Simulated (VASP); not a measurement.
# Al2Ag2N in VASP: a series of runs

Al2Ag2N is run at these levels: PBEsol; tasks: single point.

Program: VASP 6.6.1. These are calculated values, not measurements. Logs are shortened: lines on timing, memory, paths and dates and some standing lists are left out, and cuts for length are marked.

### Step 1. The cell of the first run

The cell holds a slab with vacuum, 5 atoms: a = 2.926 Å, b = 2.926 Å, c = 21.641 Å, α = 90.00°, β = 90.00°, γ = 120.00°.

### Step 2. Single point, PBEsol

INCAR

```
PREC = Accurate ; ENCUT = 520
EDIFF = 1E-6 ; ISMEAR = -1
SIGMA = 0.1 ; LREAL = False
LASPH = True ; NELM = 120
ALGO = Normal ; ISIF = 2
LWAVE = False ; LCHARG = True
LDIPOL = True ; IDIPOL = 3
DIPOL = 0.5 0.5 0.497 ; GGA = PS
LELF = True ; LVHAR = True
LVACPOTAV = True ; NBANDS = 24
GGA_COMPAT = False ; NELMDL = -8
```

KPOINTS

```
Automatic mesh
0
Gamma
  7 7 1
```

POSCAR

```
Al2Ag2N
1.0
    2.9263900000      0.0000000000      0.0000000000
   -1.4631900000      2.5343300000      0.0000000000
    0.0000000000      0.0000000000     21.6414000000
Al Ag N
2 2 1
Direct
    0.0000000000      0.0000000000      0.3934033843
    0.0000000000      0.0000000000      0.5979927361
    0.6666666667      0.3333333333      0.2911087083
    0.6666666667      0.3333333333      0.4956980602
    0.0000000000      0.0000000000      0.7088912917
```

Potentials or basis: VASP PAW PBE potentials, release 64 (Al, Ag, N).

Launch:

```console
$ cat potpaw_PBE.64/Al/POTCAR potpaw_PBE.64/Ag/POTCAR potpaw_PBE.64/N/POTCAR > POTCAR
$ mpirun -np 1 vasp_std > vasp.out
```

OUTCAR:

```text
PREC = Accurate
   ENCUT = 520
   EDIFF = 1E-6
   ISMEAR = -1
   LREAL = False
   LASPH = True
   NELM = 120
   ISIF = 2
   GGA = PS
   NELMDL = -8

 ion  position               nearest neighbor table
   1  0.000  0.000  0.393-   4 2.78   3 2.78   4 2.78   3 2.78   4 2.78   3 2.78
   2  0.000  0.000  0.598-   5 2.40   4 2.78   4 2.78   4 2.78
   3  0.667  0.333  0.291-   1 2.78   1 2.78   1 2.78
   4  0.667  0.333  0.496-   1 2.78   2 2.78   1 2.78   2 2.78   1 2.78   2 2.78
   5  0.000  0.000  0.709-   2 2.40

  LATTYP: Found a hexagonal cell.
 ALAT       =     2.9263900000
 C/A-ratio  =     7.3952549045

  Lattice vectors:

 A1 = (   2.9263900000,   0.0000000000,   0.0000000000)
 A2 = (  -1.4631900000,   2.5343300000,   0.0000000000)
 A3 = (   0.0000000000,   0.0000000000,  21.6414000000)

Analysis of symmetry for initial positions (statically):
=====================================================================
 Subroutine PRICEL returns:
 Original cell was already a primitive cell.

 Routine SETGRP: Setting up the symmetry group for a
 hexagonal supercell.

 Subroutine GETGRP returns: Found  6 space group operations
 (whereof  6 operations were pure point group operations)
 out of a pool of 24 trial point group operations.

The static configuration has the point symmetry C_3v.

Analysis of symmetry for dynamics (positions and initial velocities):
=====================================================================
 Subroutine PRICEL returns:
 Original cell was already a primitive cell.

 Routine SETGRP: Setting up the symmetry group for a
 hexagonal supercell.

 Subroutine GETGRP returns: Found  6 space group operations
 (whereof  6 operations were pure point group operations)
 out of a pool of 24 trial point group operations.

The dynamic configuration has the point symmetry C_3v.

 Subroutine INISYM returns: Found  6 space group operations
 (whereof  6 operations are pure point group operations),
 and found     1 'primitive' translations

----------------------------------------------------------------------------------------

                                     Primitive cell

  volume of cell :     160.5021

  direct lattice vectors                    reciprocal lattice vectors
     2.926390000  0.000000000  0.000000000     0.341717953  0.197290129  0.000000000
    -1.463190000  2.534330000  0.000000000     0.000000000  0.394581605  0.000000000
     0.000000000  0.000000000 21.641400000     0.000000000  0.000000000  0.046207731

  length of vectors
     2.926390000  2.926389162 21.641400000     0.394581492  0.394581605  0.046207731

  position of ions in fractional coordinates (direct lattice)
     0.000000000  0.000000000  0.393403384
     0.000000000  0.000000000  0.597992736
     0.666666667  0.333333333  0.291108708
     0.666666667  0.333333333  0.495698060
     0.000000000  0.000000000  0.708891292

  ion indices of the primitive-cell ions
   primitive index   ion index
                 1           1
                 2           2
                 3           3
                 4           4
                 5           5

----------------------------------------------------------------------------------------

 KPOINTS: Automatic mesh

Automatic generation of k-mesh.
 Grid dimensions read from file:
 generate k-points for:    7    7    1

 Generating k-lattice:

  Cartesian coordinates                     Fractional coordinates (reciprocal lattice)
     0.048816850  0.028184304  0.000000000     0.142857143  0.000000000  0.000000000
     0.000000000  0.056368801  0.000000000     0.000000000  0.142857143  0.000000000
     0.000000000  0.000000000  0.046207731     0.000000000  0.000000000  1.000000000

  Length of vectors
     0.056368785  0.056368801  0.046207731

  Shift w.r.t. Gamma in fractional coordinates (k-lattice)
     0.000000000  0.000000000  0.000000000

 Subroutine IBZKPT returns following result:
 ===========================================

 Found      8 irreducible k-points:

 Following reciprocal coordinates:
            Coordinates               Weight
  0.000000  0.000000  0.000000      1.000000
  0.142857  0.000000  0.000000      6.000000
  0.285714  0.000000  0.000000      6.000000
  0.428571  0.000000  0.000000      6.000000
  0.142857  0.142857  0.000000      6.000000
  0.285714  0.142857  0.000000     12.000000
  0.428571  0.142857  0.000000      6.000000
  0.285714  0.285714  0.000000      6.000000
   k-points           NKPTS =      8   k-points in BZ     NKDIM =      8   number of bands    NBANDS=     24
   number of dos      NEDOS =    301   number of ions     NIONS =      5
   total plane-waves  NPLWV =  93312
   dimension x,y,z NGX =    24 NGY =   24 NGZ =  162
   dimension x,y,z NGXF=    48 NGYF=   48 NGZF=  324
   ions per type =               2   2   1
   NGX,Y,Z   is equivalent  to a cutoff of  13.63, 13.63, 12.44 a.u.
   NGXF,Y,Z  is equivalent  to a cutoff of  27.27, 27.27, 24.89 a.u.
 SYSTEM =  unknown system
   PREC   = accura    normal or accurate (medium, high low for compatibility)
   ISTART =      0    job   : 0-new  1-cont  2-samecut
   ICHARG =      2    charge: 1-file 2-atom 10-const
   ISPIN  =      1    spin polarized calculation?
   LNONCOLLINEAR =      F non collinear calculations
   LSORBIT =      F    spin-orbit coupling
   LASPH  =      T    aspherical Exc in radial PAW
   ENCUT  =  520.0 eV  38.22 Ry    6.18 a.u.   5.44  5.44 40.24*2*pi/ulx,y,z
   NELM   =    120;   NELMIN=  2; NELMDL= -8     # of ELM steps
   EDIFF  = 0.1E-05   stopping-criterion for ELM
   LREAL  =      F    real-space projection
   EDIFFG = 0.1E-04   stopping-criterion for IOM
   NSW    =      0    number of steps for IOM
   IBRION =     -1    ionic relax: 0-MD 1-quasi-New 2-CG
   NFREE  =      0    steps in history (QN), initial steepest desc. (CG)
   ISIF   =      2    stress and relaxation
   ISYM   =      2    0-nonsym 1-usesym 2-fastsym
   POTIM  = 0.5000    time-step for ionic-motion
   TEBEG  =    0.0;   TEEND  =   0.0 temperature during run
   PSTRESS=    0.0 pullay stress
   NELECT =      33.0000    total number of electrons
   NUPDOWN=      -1.0000    fix difference up-down
   EMIN   =  10.00;   EMAX   =-10.00  energy-range for DOS
   EFERMI =   0.00;   METHOD = LEGACY
   ISMEAR =    -1;   SIGMA  =   0.10  broadening in eV -4-tet -1-fermi 0-gaus
   EFERMI_NEDOS =   21; number of points for ismear=-14 and -15
   IALGO  =     38    algorithm
   IMIX   =      4    mixing-type and parameters
     AMIX     =   0.40;   BMIX     =  1.00
     AMIX_MAG =   1.60;   BMIX_MAG =  1.00
  volume/ion in A,a.u.               =      32.10       216.62
  Fermi-wavevector in a.u.,A,eV,Ry     =   0.966242  1.825933 12.702720  0.933624
  Thomas-Fermi vector in A             =   2.096027
   LORBIT       =      0    0 simple, 1 ext, 2 COOP (PROOUT), +10 PAW based schemes
   GGA     = PS    functional components
   LHFCALC =     F    Hartree Fock is set to
   AEXX    =    0.0000 exact exchange contribution
   IVDW    =     0    specifies the selected vdW correction
   LEPSILON=     F    determine dielectric tensor
   LRPA    =     F    only Hartree local field effects (RPA)
 non-spin polarized calculation
  energy-cutoff  :      520.00
  volume of cell :      160.50
 maximum number of plane-waves:      4425
 NGX is ok and might be reduce to    24

 number of electron      33.0000006 magnetization

 dipolmoment           0.000000      0.000000      0.132064 electrons x Angstroem

 Free energy of the ion-electron system (eV)
  ---------------------------------------------------
  ext. energy  EPLUGINS =         0.00000000
  ---------------------------------------------------
  free energy    TOTEN  =       -17.97970279 eV

  energy without entropy =      -17.89200819  energy(sigma->0) =      -17.93585549

 E-fermi :   0.3655     XC(G=0):  -6.2582

 val. band max:        0.3158469957   @ k =   0.2857   0.2857   0.0000
 cond. band min:       0.4165211654   @ k =   0.4286   0.1429   0.0000
 fundamental gap:      0.1006741697
 Fermi energy:         0.3655417650

 k-point     1 :       0.0000    0.0000    0.0000
  band No.  band energies     occupation
      1     -12.4403      2.00000
      2      -9.6108      2.00000
      3      -8.3576      2.00000
      4      -6.6857      2.00000
      5      -6.0169      2.00000
      6      -5.3099      2.00000
[... 16 lines left out ...]
     23       7.9760      0.00000
     24       9.2450      0.00000

 k-point     2 :       0.1429    0.0000    0.0000
  band No.  band energies     occupation
      1     -12.2406      2.00000
      2      -9.1516      2.00000
      3      -7.9692      2.00000
      4      -6.3641      2.00000
      5      -5.6794      2.00000
      6      -5.4426      2.00000
[... 16 lines left out ...]
     23       7.9491      0.00000
     24       8.1289      0.00000

 k-point     3 :       0.2857    0.0000    0.0000
  band No.  band energies     occupation
      1     -11.7448      2.00000
      2      -7.9062      2.00000
      3      -7.0690      2.00000
      4      -6.1978      2.00000
      5      -5.5404      2.00000
      6      -5.2117      2.00000
[... 16 lines left out ...]
     23       7.2413      0.00000
     24       7.8927      0.00000

 k-point     4 :       0.4286    0.0000    0.0000
  band No.  band energies     occupation
      1     -11.2837      2.00000
      2      -6.7706      2.00000
      3      -6.6730      2.00000
      4      -6.0285      2.00000
      5      -5.6491      2.00000
      6      -5.3555      2.00000
[... 16 lines left out ...]
     23       5.7026      0.00000
     24       6.9075      0.00000

 k-point     5 :       0.1429    0.1429    0.0000
  band No.  band energies     occupation
      1     -11.8909      2.00000
      2      -8.2885      2.00000
      3      -7.3020      2.00000
      4      -5.9149      2.00000
      5      -5.6740      2.00000
      6      -5.4137      2.00000
[... 16 lines left out ...]
     23       6.0459      0.00000
     24       6.5307      0.00000

 k-point     6 :       0.2857    0.1429    0.0000
  band No.  band energies     occupation
      1     -11.3987      2.00000
      2      -6.9364      2.00000
      3      -6.5405      2.00000
      4      -6.0559      2.00000
      5      -5.3836      2.00000
      6      -5.1672      2.00000
[... 16 lines left out ...]
     23       5.1279      0.00000
     24       6.0392      0.00000

 k-point     7 :       0.4286    0.1429    0.0000
  band No.  band energies     occupation
      1     -11.1532      2.00000
      2      -6.5247      2.00000
      3      -6.3943      2.00000
      4      -5.6194      2.00000
      5      -5.4737      2.00000
      6      -5.3057      2.00000
[... 16 lines left out ...]
     23       4.6266      0.00000
     24       4.9268      0.00000

 k-point     8 :       0.2857    0.2857    0.0000
  band No.  band energies     occupation
      1     -11.1007      2.00000
      2      -6.2800      2.00000
      3      -5.8118      2.00000
      4      -5.5875      2.00000
      5      -5.5685      2.00000
      6      -5.2678      2.00000
[... 16 lines left out ...]
     23       4.6907      0.00000
     24       5.0710      0.00000

------------------------ aborting loop because EDIFF is reached ----------------------------------------

  FORCE on cell =-STRESS in cart. coord.  units (eV):
  Direction    XX          YY          ZZ          XY          YZ          ZX
  --------------------------------------------------------------------------------------
  -------------------------------------------------------------------------------------
  Total       -3.9744910     -3.9744970     -7.0275274     -0.0000078     -0.0000000     -0.0000000
  in kB      -39.6744921    -39.6745522    -70.1507649     -0.0000783     -0.0000000     -0.0000000
  external PRESSURE =     -49.8332697 kB  Pullay stress =       0.0000000 kB

 VOLUME and BASIS-vectors are now :
 -----------------------------------------------------------------------------
  energy-cutoff  :      520.00
  volume of cell :      160.50
      direct lattice vectors                 reciprocal lattice vectors
     2.926390000  0.000000000  0.000000000     0.341717953  0.197290129  0.000000000
    -1.463190000  2.534330000  0.000000000     0.000000000  0.394581605  0.000000000
     0.000000000  0.000000000 21.641400000     0.000000000  0.000000000  0.046207731

 POSITION                                       TOTAL-FORCE (eV/Angst)
 -----------------------------------------------------------------------------------
      0.00000      0.00000      8.51380        -0.000000      0.000000     -0.272161
      0.00000      0.00000     12.94140        -0.000000      0.000000      2.525941
      1.46320      0.84478      6.30000        -0.000000      0.000000      0.275510
      1.46320      0.84478     10.72760         0.000000     -0.000000      0.066210
      0.00000      0.00000     15.34140        -0.000000      0.000000     -2.595500
 -----------------------------------------------------------------------------------
    total drift:                               -0.000038      0.000015      0.000078

  FREE ENERGIE OF THE ION-ELECTRON SYSTEM (eV)
  ---------------------------------------------------
  free  energy   TOTEN  =       -17.9797027878 eV

  energy  without entropy=      -17.8920081945  energy(sigma->0) =      -17.93585549

 vacuum level on the upper side and lower side of the slab         8.278         5.047
```

Wall time 81 s (1 thread of Intel Xeon 8481C, shared host); peak memory 0.3 GiB.

Results:

```yaml
Free_energy: -17.9797 eV
Largest_force: 2.595 eV/Å
Band_gap_on_the_k_mesh: zero (an odd number of electrons rules out a gap without spin polarisation)
```

Forces in eV/Å, atoms in the order of the input:
```
Al   0.000  0.000 -0.272
Al   0.000  0.000  2.526
Ag   0.000  0.000  0.276
Ag   0.000  0.000  0.066
N    0.000  0.000 -2.595
```

Caveat: the PAW data sets were made with another functional, which shifts forces and pressure a little.

(Part 1 of 2 ends here.)

The gap in the log of VASP goes by the Fermi energy; the results here count the filled bands.